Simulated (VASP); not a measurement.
# Ga4AsP3 (I-42m) in VASP: a series of runs, part 2 of 2

VASP 6.6.1.

## Step 3: Single point, r2SCAN

File POSCAR:

```
Ga4AsP3
1.0
   -2.7519796841      2.7519796841      5.5028866002
    2.7519796841     -2.7519796841      5.5028866002
    2.7519796841      2.7519796841     -5.5028866002
P Ga As
3 4 1
Direct
    0.2500000000      0.7500000000      0.5000000000
    0.5000000000      0.5000000000      0.0000000000
    0.7500000000      0.2500000000      0.5000000000
    0.8711420424      0.3830860113      0.0000000000
    0.1288579576      0.1288579576      0.5119439690
    0.3830860113      0.8711420424      0.0000000000
    0.6169139887      0.6169139887      0.4880560310
    0.0000000000      0.0000000000      0.0000000000
```

File INCAR.step1:

```
  PREC = Accurate
  ENCUT = 520
  ISMEAR = 0
  SIGMA = 0.01
  LREAL = False
  LASPH = True
  NELM = 60
  NBANDS = 46
  GGA = PE
  ALGO = Normal
  EDIFF = 1E-4
  LWAVE = True
  LCHARG = False
```

File INCAR.step2:

```
  PREC = Accurate
  ENCUT = 520
  EDIFF = 1E-6
  ISMEAR = 0
  SIGMA = 0.01
  LREAL = False
  LASPH = True
  NELM = 60
  ALGO = Normal
  ISIF = 2
  LWAVE = False
  LCHARG = False
  METAGGA = R2SCAN
  LMIXTAU = True
  NBANDS = 46
  ISTART = 1
```

File KPOINTS:

```
regular mesh
0
Gamma
  6 6 6
```

Potentials or basis: VASP PAW PBE potentials, release 64 (P, Ga_d, As).

Command:

```sh
$ cat potpaw_PBE.64/P/POTCAR potpaw_PBE.64/Ga_d/POTCAR potpaw_PBE.64/As/POTCAR > POTCAR
$ cp INCAR.step1 INCAR
$ mpirun -np 1 vasp_std > vasp.out
$ cp INCAR.step2 INCAR
$ mpirun -np 1 vasp_std > vasp.out
```

OUTCAR:

```text
PREC = Accurate
   ENCUT = 520
   EDIFF = 1E-6
   ISMEAR = 0
   LREAL = False
   LASPH = True
   NELM = 60
   ISIF = 2
   METAGGA = R2SCAN
   ISTART = 1

 ion  position               nearest neighbor table
   1  0.250  0.750  0.500-   5 2.37   4 2.37   6 2.37   7 2.37
   2  0.500  0.500  0.000-   7 2.36   6 2.36   4 2.36   5 2.36
   3  0.750  0.250  0.500-   5 2.37   6 2.37   4 2.37   7 2.37
   4  0.871  0.383  0.000-   2 2.36   1 2.37   3 2.37   8 2.43
   5  0.129  0.129  0.512-   2 2.36   1 2.37   3 2.37   8 2.43
   6  0.383  0.871  0.000-   2 2.36   3 2.37   1 2.37   8 2.43
   7  0.617  0.617  0.488-   2 2.36   1 2.37   3 2.37   8 2.43
   8  0.000  0.000  0.000-   4 2.43   6 2.43   7 2.43   5 2.43

  LATTYP: Found a body centered tetragonal cell.
 ALAT       =     5.5039593682
 C/A-ratio  =     1.9996101832

  Lattice vectors:

 A1 = (  -2.7519796841,   2.7519796841,   5.5028866002)
 A2 = (   2.7519796841,  -2.7519796841,   5.5028866002)
 A3 = (   2.7519796841,   2.7519796841,  -5.5028866002)

Analysis of symmetry for initial positions (statically):
=====================================================================
 Subroutine PRICEL returns:
 Original cell was already a primitive cell.

 Routine SETGRP: Setting up the symmetry group for a
 body centered tetragonal supercell.

 Subroutine GETGRP returns: Found  8 space group operations
 (whereof  8 operations were pure point group operations)
 out of a pool of 16 trial point group operations.

The static configuration has the point symmetry D_2d.

Analysis of symmetry for dynamics (positions and initial velocities):
=====================================================================
 Subroutine PRICEL returns:
 Original cell was already a primitive cell.

 Routine SETGRP: Setting up the symmetry group for a
 body centered tetragonal supercell.
[... 133 lines left out ...]
   EFERMI_NEDOS =   21; number of points for ismear=-14 and -15
   IALGO  =     38    algorithm
   IMIX   =      4    mixing-type and parameters
     AMIX     =   0.40;   BMIX     =  1.00
     AMIX_MAG =   1.60;   BMIX_MAG =  1.00
  volume/ion in A,a.u.               =      20.84       140.62
  Fermi-wavevector in a.u.,A,eV,Ry     =   1.237481  2.338501 20.835419  1.531360
  Thomas-Fermi vector in A             =   2.372047
   LORBIT       =      0    0 simple, 1 ext, 2 COOP (PROOUT), +10 PAW based schemes
   METAGGA = R2SCAN    functional components
   LHFCALC =     F    Hartree Fock is set to
   AEXX    =    0.0000 exact exchange contribution
   IVDW    =     0    specifies the selected vdW correction
   LEPSILON=     F    determine dielectric tensor
   LRPA    =     F    only Hartree local field effects (RPA)
 non-spin polarized calculation
 Gauss-broadening in eV      SIGMA  =   0.01
  energy-cutoff  :      520.00
  volume of cell :      166.70
 maximum number of plane-waves:      4513
   NGX = 25   NGY = 25   NGZ = 25

 number of electron      72.0000011 magnetization

 Free energy of the ion-electron system (eV)
  ---------------------------------------------------
  ext. energy  EPLUGINS =         0.00000000
  ---------------------------------------------------
  free energy    TOTEN  =       -91.41759969 eV

  energy without entropy =      -91.41759969  energy(sigma->0) =      -91.41759969

 E-fermi :   4.3240     XC(G=0): -10.4696

 val. band max:        4.2447900494   @ k =   0.0000   0.0000   0.0000
 cond. band min:       5.9510855429   @ k =   0.5000   0.5000   0.5000
 fundamental gap:      1.7062954935
 Fermi energy:         4.3239854809

 k-point     1 :       0.0000    0.0000    0.0000
  band No.  band energies     occupation
      1     -10.9388      2.00000
      2     -10.9252      2.00000
      3     -10.9180      2.00000
      4     -10.8113      2.00000
      5     -10.8111      2.00000
      6     -10.8111      2.00000
[... 1165 lines left out ...]
     45       9.1384      0.00000
     46       9.8741      0.00000

 [... further k-points ...]
[... 5 lines left out ...]
  --------------------------------------------------------------------------------------
  -------------------------------------------------------------------------------------
  Total        0.0065219      0.0065219      0.0360385      0.0000000     -0.0000000      0.0000000
  in kB        0.0626824      0.0626824      0.3463665      0.0000000     -0.0000000      0.0000000
  external PRESSURE =       0.1572438 kB  Pullay stress =       0.0000000 kB

 VOLUME and BASIS-vectors are now :
 -----------------------------------------------------------------------------
  energy-cutoff  :      520.00
  volume of cell :      166.70
      direct lattice vectors                 reciprocal lattice vectors
    -2.751979684  2.751979684  5.502886600     0.000000000  0.181687388  0.090861404
     2.751979684 -2.751979684  5.502886600     0.181687388  0.000000000  0.090861404
     2.751979684  2.751979684 -5.502886600     0.181687388  0.181687388  0.000000000

 POSITION                                       TOTAL-FORCE (eV/Angst)
 -----------------------------------------------------------------------------------
      2.75198      0.00000      2.75144         0.000000     -0.000000     -0.000000
      0.00000      0.00000      5.50289         0.000000     -0.000000     -0.000000
      0.00000      2.75198      2.75144         0.000000     -0.000000     -0.000000
     -1.34312      1.34312      6.90187         0.003653     -0.003653      0.005571
      1.40886      1.40886     -1.39899         0.003653      0.003653     -0.005571
      1.34312     -1.34312      6.90187        -0.003653      0.003653      0.005571
      1.34312      1.34312      4.10390        -0.003653     -0.003653     -0.005571
      0.00000      0.00000      0.00000         0.000000     -0.000000     -0.000000
 -----------------------------------------------------------------------------------
    total drift:                               -0.000916     -0.000916     -0.000700

  FREE ENERGIE OF THE ION-ELECTRON SYSTEM (eV)
  ---------------------------------------------------
  free  energy   TOTEN  =       -91.4175996908 eV

  energy  without entropy=      -91.4175996908  energy(sigma->0) =      -91.41759969
```

OUTCAR.step1:

```text
PREC = Accurate
   ENCUT = 520
   ISMEAR = 0
   LREAL = False
   LASPH = True
[... 1420 lines left out ...]
      1.40886      1.40886     -1.39899         0.034426      0.034426     -0.036931
      1.34312     -1.34312      6.90187        -0.034426      0.034426      0.036931
      1.34312      1.34312      4.10390        -0.034426     -0.034426     -0.036931
      0.00000      0.00000      0.00000         0.000000     -0.000000      0.000000
 -----------------------------------------------------------------------------------
    total drift:                                0.000019      0.000019      0.000010

  FREE ENERGIE OF THE ION-ELECTRON SYSTEM (eV)
  ---------------------------------------------------
  free  energy   TOTEN  =       -35.5754115043 eV

  energy  without entropy=      -35.5754115043  energy(sigma->0) =      -35.57541150
```

Run time: 27 min. Hardware: 1 thread of Intel Xeon Platinum 8488C (Sapphire Rapids), shared host; peak memory 0.49 GiB.

What came out:

| Item | Value |
| --- | --- |
| Free energy | -91.4176 eV |
| Pressure | 0.0 GPa |
| Largest force | 0.008 eV/Å |
| Band gap on the k mesh | 1.71 eV (least direct gap 1.83 eV) |

Forces on the atoms (eV/Å):
```
P    0.000  0.000  0.000
P    0.000  0.000  0.000
P    0.000  0.000  0.000
Ga   0.004 -0.004  0.006
Ga   0.004  0.004 -0.006
Ga  -0.004  0.004  0.006
Ga  -0.004 -0.004 -0.006
As   0.000  0.000  0.000
```

Caveat: the PAW data sets were made with another functional, which shifts forces and pressure a little.
